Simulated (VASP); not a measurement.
# Hg (Im-3m) in VASP: notebook

The runs below take Hg through single point, with PBEsol.

Everything below comes from runs of VASP 6.6.1. Logs are shortened: lines on timing, memory, paths and dates and some standing lists are left out, and cuts for length are marked.

**1. The cell of the first run**

Symmetry: Im-3m, No. 229, cubic system. Conventional cell: a = 3.632 Å, b = 3.632 Å, c = 3.632 Å, α = 90.00°, β = 90.00°, γ = 90.00°. Hg (site symmetry m-3m) has 14 Hg at 3.15 to 3.63 Å within 4.1 Å.

**2. Single point, PBEsol**

Input file INCAR:

```
PREC = Accurate
ENCUT = 500
EDIFF = 1E-6
ISMEAR = 0
SIGMA = 0.1
LREAL = F
LASPH = T
NELM = 120
ALGO = Normal
ISIF = 2
LWAVE = F
LCHARG = T
GGA = PS
LELF = T
LVHAR = T
NBANDS = 12
GGA_COMPAT = F
```

Input file KPOINTS:

```
Automatic mesh
0
Gamma
  8 8 8
```

Input file POSCAR:

```
Hg
1.0
   -1.8161094606      1.8161094606      1.8161094606
    1.8161094606     -1.8161094606      1.8161094606
    1.8161094606      1.8161094606     -1.8161094606
Hg
1
Direct
    0.0000000000      0.0000000000      0.0000000000
```

Potentials or basis: VASP PAW PBE potentials, release 64 (Hg).

Launch:

```
$ cat potpaw_PBE.64/Hg/POTCAR > POTCAR
$ mpirun -np 1 vasp_std > vasp.out
```

OUTCAR:

```text
PREC = Accurate
   ENCUT = 500
   EDIFF = 1E-6
   ISMEAR = 0
   LREAL = F
   LASPH = T
   NELM = 120
   ISIF = 2
   GGA = PS

 ion  position               nearest neighbor table
   1  0.000  0.000  0.000-

  LATTYP: Found a body centered cubic cell.
 ALAT       =     3.6322189212

  Lattice vectors:

 A1 = (  -1.8161094606,   1.8161094606,   1.8161094606)
 A2 = (   1.8161094606,  -1.8161094606,   1.8161094606)
 A3 = (   1.8161094606,   1.8161094606,  -1.8161094606)

Analysis of symmetry for initial positions (statically):
=====================================================================
 Subroutine PRICEL returns:
 Original cell was already a primitive cell.

 Routine SETGRP: Setting up the symmetry group for a
 body centered cubic supercell.

 Subroutine GETGRP returns: Found 48 space group operations
 (whereof 48 operations were pure point group operations)
 out of a pool of 48 trial point group operations.

The static configuration has the point symmetry O_h .

Analysis of symmetry for dynamics (positions and initial velocities):
=====================================================================
 Subroutine PRICEL returns:
 Original cell was already a primitive cell.

 Routine SETGRP: Setting up the symmetry group for a
 body centered cubic supercell.

 Subroutine GETGRP returns: Found 48 space group operations
 (whereof 48 operations were pure point group operations)
 out of a pool of 48 trial point group operations.

The dynamic configuration has the point symmetry O_h .

 Subroutine INISYM returns: Found 48 space group operations
 (whereof 48 operations are pure point group operations),
 and found     1 'primitive' translations

----------------------------------------------------------------------------------------

                                     Primitive cell

  volume of cell :      23.9600

  direct lattice vectors                    reciprocal lattice vectors
    -1.816109461  1.816109461  1.816109461     0.000000000  0.275313802  0.275313802
     1.816109461 -1.816109461  1.816109461     0.275313802  0.000000000  0.275313802
     1.816109461  1.816109461 -1.816109461     0.275313802  0.275313802  0.000000000

  length of vectors
     3.145593858  3.145593858  3.145593858     0.389352512  0.389352512  0.389352512

  position of ions in fractional coordinates (direct lattice)
[... 82 lines left out ...]
   NFREE  =      0    steps in history (QN), initial steepest desc. (CG)
   ISIF   =      2    stress and relaxation
   ISYM   =      2    0-nonsym 1-usesym 2-fastsym
   POTIM  = 0.5000    time-step for ionic-motion
   TEBEG  =    0.0;   TEEND  =   0.0 temperature during run
   PSTRESS=    0.0 pullay stress
   NELECT =      12.0000    total number of electrons
   NUPDOWN=      -1.0000    fix difference up-down
   EMIN   =  10.00;   EMAX   =-10.00  energy-range for DOS
   EFERMI =   0.00;   METHOD = LEGACY
   ISMEAR =     0;   SIGMA  =   0.10  broadening in eV -4-tet -1-fermi 0-gaus
   EFERMI_NEDOS =   21; number of points for ismear=-14 and -15
   IALGO  =     38    algorithm
   IMIX   =      4    mixing-type and parameters
     AMIX     =   0.40;   BMIX     =  1.00
     AMIX_MAG =   1.60;   BMIX_MAG =  1.00
  volume/ion in A,a.u.               =      23.96       161.69
  Fermi-wavevector in a.u.,A,eV,Ry     =   1.300089  2.456813 22.997010  1.690233
  Thomas-Fermi vector in A             =   2.431311
   LORBIT       =      0    0 simple, 1 ext, 2 COOP (PROOUT), +10 PAW based schemes
   GGA     = PS    functional components
   LHFCALC =     F    Hartree Fock is set to
   AEXX    =    0.0000 exact exchange contribution
   IVDW    =     0    specifies the selected vdW correction
   LEPSILON=     F    determine dielectric tensor
   LRPA    =     F    only Hartree local field effects (RPA)
 non-spin polarized calculation
 Gauss-broadening in eV      SIGMA  =   0.10
  energy-cutoff  :      500.00
  volume of cell :       23.96
 maximum number of plane-waves:       622
   NGX = 11   NGY = 11   NGZ = 11

 number of electron      11.9999997 magnetization

 Free energy of the ion-electron system (eV)
  ---------------------------------------------------
  ext. energy  EPLUGINS =         0.00000000
  ---------------------------------------------------
  free energy    TOTEN  =        -0.56125414 eV

  energy without entropy =       -0.55996540  energy(sigma->0) =       -0.56060977

 E-fermi :   2.0640     XC(G=0): -10.9657

 val. band max:        1.9538159733   @ k =   0.5000   0.5000   0.2500
 cond. band min:       2.0699064951   @ k =  -0.3750  -0.3750   0.1250
 fundamental gap:      0.1160905218
 Fermi energy:         2.0639954988

 k-point     1 :       0.0000    0.0000    0.0000
  band No.  band energies     occupation
      1      -6.5309      2.00000
      2      -4.5867      2.00000
      3      -4.5867      2.00000
      4      -4.5867      2.00000
      5      -3.7060      2.00000
      6      -3.7060      2.00000
      7      17.5153      0.00000
      8      17.5153      0.00000
      9      17.5153      0.00000
     10      18.5237      0.00000
     11      18.5237      0.00000
     12      18.5237      0.00000
[... 331 lines left out ...]
 k-point    24 :      -0.3750    0.3750    0.2500
  band No.  band energies     occupation
      1      -4.8438      2.00000
      2      -4.6255      2.00000
      3      -4.2033      2.00000
      4      -3.9479      2.00000
      5      -3.4214      2.00000
      6      -0.4177      2.00000
      7       6.5020      0.00000
      8       9.2693      0.00000
      9      10.8686      0.00000
     10      14.2182      0.00000
     11      19.2993      0.00000
     12      22.2901      0.00000

 [... further k-points ...]

------------------------ aborting loop because EDIFF is reached ----------------------------------------

  FORCE on cell =-STRESS in cart. coord.  units (eV):
  Direction    XX          YY          ZZ          XY          YZ          ZX
  --------------------------------------------------------------------------------------
  -------------------------------------------------------------------------------------
  Total        0.0699598      0.0699598      0.0699598      0.0000000      0.0000000     -0.0000000
  in kB        4.6781401      4.6781401      4.6781401      0.0000000      0.0000000     -0.0000000
  external PRESSURE =       4.6781401 kB  Pullay stress =       0.0000000 kB

 VOLUME and BASIS-vectors are now :
 -----------------------------------------------------------------------------
  energy-cutoff  :      500.00
  volume of cell :       23.96
      direct lattice vectors                 reciprocal lattice vectors
    -1.816109461  1.816109461  1.816109461     0.000000000  0.275313802  0.275313802
     1.816109461 -1.816109461  1.816109461     0.275313802  0.000000000  0.275313802
     1.816109461  1.816109461 -1.816109461     0.275313802  0.275313802  0.000000000

 POSITION                                       TOTAL-FORCE (eV/Angst)
 -----------------------------------------------------------------------------------
      0.00000      0.00000      0.00000         0.000000     -0.000000     -0.000000
 -----------------------------------------------------------------------------------
    total drift:                               -0.000000      0.000000      0.000000

  FREE ENERGIE OF THE ION-ELECTRON SYSTEM (eV)
  ---------------------------------------------------
  free  energy   TOTEN  =        -0.5612541444 eV

  energy  without entropy=       -0.5599653967  energy(sigma->0) =       -0.56060977
```

stdout:

```text
POSCAR found type information on POSCAR Hg
 POSCAR found :  1 types and       1 ions
 scaLAPACK will be used
 -----------------------------------------------------------------------------
|                                                                             |
|                                                                             |
|     You enforced a specific xc type in the INCAR file but a different       |
|     I HOPE YOU KNOW WHAT YOU ARE DOING!                                     |
|                                                                             |
 -----------------------------------------------------------------------------

 LDA part: xc-table for (Slater+PW92), standard interpolation
 POSCAR, INCAR and KPOINTS ok, starting setup
 FFT: planning ... GRIDC
 FFT: planning ... GRID_SOFT
 FFT: planning ... GRID
 WAVECAR not read
 entering main loop
```

Wall time 7.9 s (1 thread of Intel Xeon (Emerald Rapids), shared host); peak memory 0.14 GiB.

Results:

```yaml
Free_energy: -0.5613 eV
Pressure: 0.5 GPa
Band_gap_on_the_k_mesh: zero (bands 6 and 7 overlap by 4.41 eV)
```

Caveat: the PAW data sets were made with another functional, which shifts forces and pressure a little; spin-orbit coupling is left out, which moves the levels of the heavy elements.

**3. Single point, PBEsol**

This run uses another cell than the first one, of 16.04 Å³/atom.

Input file INCAR:

```
ALGO = Normal
EDIFF = 1E-6
ENCUT = 500
GGA = PS
GGA_COMPAT = False
ISIF = 2
ISMEAR = 0
LASPH = True
LCHARG = False
LREAL = False
LWAVE = False
NBANDS = 12
NELM = 120
PREC = Accurate
SIGMA = 0.1
```

Input file KPOINTS:

```
k-points
0
Gamma
  8 8 8
```

Input file POSCAR:

```
Hg
1.0
   -1.5887724451      1.5887724451      1.5887724451
    1.5887724451     -1.5887724451      1.5887724451
    1.5887724451      1.5887724451     -1.5887724451
Hg
1
Direct
    0.0000000000      0.0000000000      0.0000000000
```

Potentials or basis: VASP PAW PBE potentials, release 64 (Hg).

Launch:

```
$ cat potpaw_PBE.64/Hg/POTCAR > POTCAR
$ mpirun -np 1 vasp_std > vasp.out
```

Run time: 4.9 s. Hardware: 1 thread of Intel Xeon 8481C, shared host; peak memory 0.13 GiB.

It converged, with:

```yaml
Free_energy: 0.3870 eV
Pressure: 61.6 GPa
Band_gap_on_the_k_mesh: zero (bands 6 and 7 overlap by 3.92 eV)
```

Levels at points of the mesh, in eV from the Fermi level:
```csv
k point,band 3,band 4,band 5,band 6,band 7,band 8,band 9,band 10
"(0.00, 0.00, 0.00)",-9.40,-9.40,-7.56,-7.56,15.61,15.61,15.61,22.16
"(0.50, 0.00, 0.00)",-7.68,-7.39,-6.12,-3.84,-0.30,10.53,11.60,19.10
"(0.50, 0.50, 0.50)",-6.47,-6.47,-6.47,3.48,3.48,3.48,6.52,12.73
```

Caveat: the cell stands under pressure; the PAW data sets were made with another functional, which shifts forces and pressure a little; spin-orbit coupling is left out, which moves the levels of the heavy elements.

The gap in the log of VASP goes by the Fermi energy; the results here count the filled bands.